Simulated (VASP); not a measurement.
A run of VASP 6.6.1 is set up as follows.

File INCAR:

```
SYSTEM = Re
PREC = Accurate
ENCUT = 600
EDIFF = 1E-7
ISMEAR = -1
SIGMA = 0.1
LREAL = .False.
LASPH = .True.
NELM = 120
ALGO = Normal
ISIF = 3
LWAVE = .False.
LCHARG = .False.
GGA = RE
IBRION = 2
NSW = 80
EDIFFG = -0.01
GGA_COMPAT = .False.
NELMIN = 4
```

File KPOINTS:

```
Automatic mesh
0
Gamma
  10 10 10
  0 0 0
```

The input POSCAR:

```
Re
1.0
    0.0000000000      2.7082441576      2.7082441576
    2.7082441576      0.0000000000      2.7082441576
    2.7082441576      2.7082441576      0.0000000000
Re
2
Direct
    0.1250000000      0.1250000000      0.1250000000
    0.8750000000      0.8750000000      0.8750000000
```

Potentials or basis: VASP PAW PBE potentials, release 64 (Re).

Command:

```sh
$ cat potpaw_PBE.64/Re/POTCAR > POTCAR
$ mpirun -np 1 vasp_std > vasp.out
```

Q: Predict the relaxed volume.

A: 22.57 Å³/atom.

Q: Predict the band gap on the k mesh.

A: Zero (bands 7 and 8 overlap by 1.19 eV).

Q: Estimate the relaxed cell.

A: a = 3.997 Å, b = 3.997 Å, c = 3.997 Å, α = 60.00°, β = 60.00°, γ = 60.00°.

Q: Predict the space group after relaxing (to 0.1 Å).

A: Fd-3m (No. 227).

Final structure:
```yaml
crystal:
  lattice:
    - [0.00000, 2.82624, 2.82624]
    - [2.82624, 0.00000, 2.82624]
    - [2.82624, 2.82624, 0.00000]
  atoms:
    - { symbol: Re, position: [0.12500, 0.12500, 0.12500] }
    - { symbol: Re, position: [0.87500, 0.87500, 0.87500] }
```

Caveat: the PAW data sets were made with another functional, which shifts forces and pressure a little; spin-orbit coupling is left out, which moves the levels of the heavy elements.

The revPBE cell relaxation behind this (2 atoms in its input) took 79 s (wall time) on one MPI rank of Intel Xeon (Emerald Rapids). The host was shared, so the time is rough.
